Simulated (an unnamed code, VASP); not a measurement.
# NaCl: VASP beside the unnamed code

INCAR

```
PREC = Accurate ; ENCUT = 1130
EDIFF = 1E-7 ; ISMEAR = 0
SIGMA = 0.02 ; LREAL = F
LASPH = T ; NELM = 120
ALGO = Normal ; ISIF = 3
LWAVE = F ; LCHARG = F
GGA = PE ; IBRION = 2
NSW = 100 ; EDIFFG = -0.01
GGA_COMPAT = F ; NELMIN = 4
```

File KPOINTS:

```
Automatic mesh
0
Gamma
  6 6 6
```

The input POSCAR:

```
NaCl
1.0
    5.4417977143      0.0000000000      0.0000000000
   -2.7208988571      4.7127350628      0.0000000000
    0.0000000000      0.0000000000      4.9957093192
Na Cl
1 1
Direct
    0.0000000000      0.0000000000      0.5000000000
    0.0000000000      0.0000000000      0.0000000000
```

Input for the unnamed code:

```yaml
crystal:
  lattice:
    - [5.4417977143, 0.0, 0.0]
    - [-2.7208988571, 4.7127350628, 0.0]
    - [0.0, 0.0, 4.9957093192]
  atoms:
    - { symbol: Na, position: [0.0, 0.0, 0.5] }
    - { symbol: Cl, position: [0.0, 0.0, 0.0] }
basis:
  ecutwfc: 420
kpoints:
  mp_grid: { grid: [6, 6, 6] }
hamiltonian:
  xc: pbe
scf:
  occupations: { method: gaussian, width: 0.02 }
output:
  forces: true
  stress: true
  eigenvalues: true
  write_density: true
  write_potential: true
  elf: true
  volumetric_format: npy
relax:
  adjacent_minimum: "off"
  f_tol: 0.01
  max_steps: 80
  cell: { stress_tol: 0.05 }
```

Alike in both runs: task relaxation of cell and atoms; functional PBE; k mesh 6 × 6 × 6; occupations gaussian, width 0.02 eV; no spin polarisation.

```csv
,VASP,unnamed code
version,VASP 6.6.1,unnamed code
potentials or method,"VASP PAW PBE potentials, release 64 (Na_sv, Cl)","scalar-relativistic, plane waves, PAW"
plane-wave cutoff (eV),1130,420
valence electrons in the cell,16,16
```

|  | VASP | unnamed code | unnamed code less VASP |
| --- | --- | --- | --- |
| gap on the k mesh at the Fermi level, each at its own relaxed structure (eV) | 4.06 | 4.38 | +0.319 |
| relaxed volume (Å³/atom) | 71.03 | 99.33 | +28.298 |
| relaxed length of the cell vector where the two differ most in proportion (Å) | 5.728 | 6.759 | +1.0300 |

One of these differences is far larger than is usual between the two programs; its cause wasn't traced. The unnamed code's warnings: xc potential rough in thin density.

Cost of the runs:

- unnamed code: 24 s of wall time on 1 thread of an Intel Xeon Platinum 8488C (Sapphire Rapids), started by `dft run input.yaml --threads 1 --pin off --max-ram 2048MiB --backend cpu --events-out ev --progress --plain --runs-dir out`.

Each time is that of a single run on a host shared with other jobs, which can slow it. The unnamed code's time covers its whole relaxation, of 11 steps. The unnamed code was a development build. These times show the scale of the cost.
